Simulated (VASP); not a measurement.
Here is a VASP 6.6.1 calculation.

The input INCAR:

```
SYSTEM = CdTe
ALGO     = Normal         ! electronic algorithm
EDIFF    = 1E-6           ! SCF threshold, eV
ENCUT    = 500            ! plane-wave cutoff, eV
GGA      = CA             ! functional
GGA_COMPAT= .FALSE.      
ISIF     = 2              ! what is computed and relaxed
ISMEAR   = 0              ! smearing method
LASPH    = .TRUE.         ! aspherical terms in the spheres
LCHARG   = .TRUE.         ! write CHGCAR
LELF     = .TRUE.         ! ELF
LREAL    = .FALSE.        ! projectors in reciprocal space
LVHAR    = .TRUE.       
LWAVE    = .FALSE.        ! write WAVECAR
NBANDS   = 16             ! bands
NELM     = 120            ! most SCF steps
PREC     = Accurate       ! precision mode
SIGMA    = 0.02           ! smearing width, eV
```

The input KPOINTS:

```
k-points
0
G
  8 8 8
  0 0 0
```

The input POSCAR:

```
CdTe
1.0
    0.0000000000      3.2045939769      3.2045939769
    3.2045939769      0.0000000000      3.2045939769
    3.2045939769      3.2045939769      0.0000000000
Cd Te
1 1
Direct
    0.0000000000      0.0000000000      0.0000000000
    0.7500000000      0.7500000000      0.7500000000
```

Potentials or basis: VASP PAW LDA potentials, release 64 (Cd, Te).

Command:

```bash
$ cat potpaw_LDA.64/Cd/POTCAR potpaw_LDA.64/Te/POTCAR > POTCAR
$ mpirun -np 1 vasp_std > vasp.out
```

Task: What does it give for the band gap on the k mesh?

Result: 0.65 eV.

Task: What does it give for the pressure?

Result: 0.3 GPa.

Caveat: semilocal functionals underestimate gaps, and a narrow one can read as zero; spin-orbit coupling is left out, which moves the levels of the heavy elements.

Run time: the LDA single point behind this (2 atoms in its input) needed 45 s of wall time on one MPI rank of Intel Xeon (Emerald Rapids). The host was shared with other jobs.
